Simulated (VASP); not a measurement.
Here is a VASP 6.6.1 calculation.

INCAR

```
  PREC = Accurate
  ENCUT = 520
  EDIFF = 1E-7
  ISMEAR = 0
  SIGMA = 0.1
  LREAL = False
  LASPH = True
  NELM = 100
  ALGO = Fast
  ISIF = 2
  LWAVE = False
  LCHARG = True
  GGA = PE
  LELF = True
  LVHAR = True
  NBANDS = 16
```

The input KPOINTS:

```
regular mesh
0
Gamma
  6 6 4
```

Contents of POSCAR:

```
CsH6
1.0
    5.5889860429      0.0000000000      0.0000000000
   -2.7944930214      4.8402038945      0.0000000000
    0.0000000000      0.0000000000      6.6401121510
Cs H
1 6
Direct
    0.0000000000      0.0000000000      0.5000000000
    0.5000000000      0.5000000000      0.0572598635
    0.0000000000      0.5000000000      0.0572598635
    0.5000000000      1.0000000000      0.0572598635
    0.0000000000      0.5000000000      0.9427401365
    0.5000000000      1.0000000000      0.9427401365
    0.5000000000      0.5000000000      0.9427401365
```

Potentials or basis: VASP PAW PBE potentials, release 64 (Cs_sv, H).

Launch:

```sh
$ cat potpaw_PBE.64/Cs_sv/POTCAR potpaw_PBE.64/H/POTCAR > POTCAR
$ mpirun -np 1 vasp_std > vasp.out
```

(1) What does it give for the band gap on the k mesh?

(2) Estimate the pressure.

Results:

(1) zero (an odd number of electrons rules out a gap without spin polarisation).

(2) -0.1 GPa.

Caveat: spin-orbit coupling is left out, which moves the levels of the heavy elements; an odd number of electrons without spin polarisation forces a metal; a magnetic or distorted state may lie lower.

The PBE single point behind this (7 atoms in its input) took 2.6 min on one MPI rank of virtual AMD Turin. The host was shared with other jobs, which can slow a run.
